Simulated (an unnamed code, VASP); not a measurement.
## MgCd3O in VASP and in the unnamed code

```
Mg Cd O
1.0
     4.61557    0.00000    0.00000
     0.00000    4.61557    0.00000
     0.00000    0.00000    6.80849
Mg Cd O
1 3 1
Direct
  0.50000 0.50000 0.65770
  0.50000 0.00000 0.95238
  0.00000 0.50000 0.95238
  0.50000 0.50000 0.24439
  0.00000 0.00000 0.95990
```

Alike in both runs: functional PBE; k mesh 4 × 4 × 4; occupations gaussian, width 0.1 eV; no spin polarisation.

The unnamed code relaxed the structure, and its values are those at the end. VASP's run is a single point on that final structure, the one shown.

|  | VASP | unnamed code |
| --- | --- | --- |
| version | VASP 6.6.1 | unnamed code |
| potentials or method | VASP PAW PBE potentials, release 64 (Mg_sv, Cd_sv_GW, O) | scalar-relativistic, plane waves, PAW |
| plane-wave cutoff (eV) | 840 | 420 |
| valence electrons in the cell | 76 | 76 |

```csv
,VASP,unnamed code,unnamed code less VASP
gap on the k mesh at the Fermi level (eV),none,none,-
pressure (GPa),0.0,0.2,+0.17
rms of the force components (eV/Å),0.007,0.006,-0.0011
```

A gap of «none» marks a metal or a gap that the smearing closes.

Time and hardware:

|  | VASP | unnamed code |
| --- | --- | --- |
| wall time | not given | 238 s |
| run on | 1 core | 1 thread |
| processor | AMD EPYC 7R43 (Zen 3) | Intel Xeon at 2.5 GHz (Skylake/Cascade Lake) |
| launch command | `mpirun -np 1 vasp_std > vasp.out` | `dft run input.yaml --threads 1 --pin off --max-ram 2560MiB --backend cpu --events-out ev --progress --plain --runs-dir out` |

Each time is that of a single run on a host shared with other jobs, which can slow it. The unnamed code's time covers its whole relaxation, of 15 steps. The unnamed code was a development build.
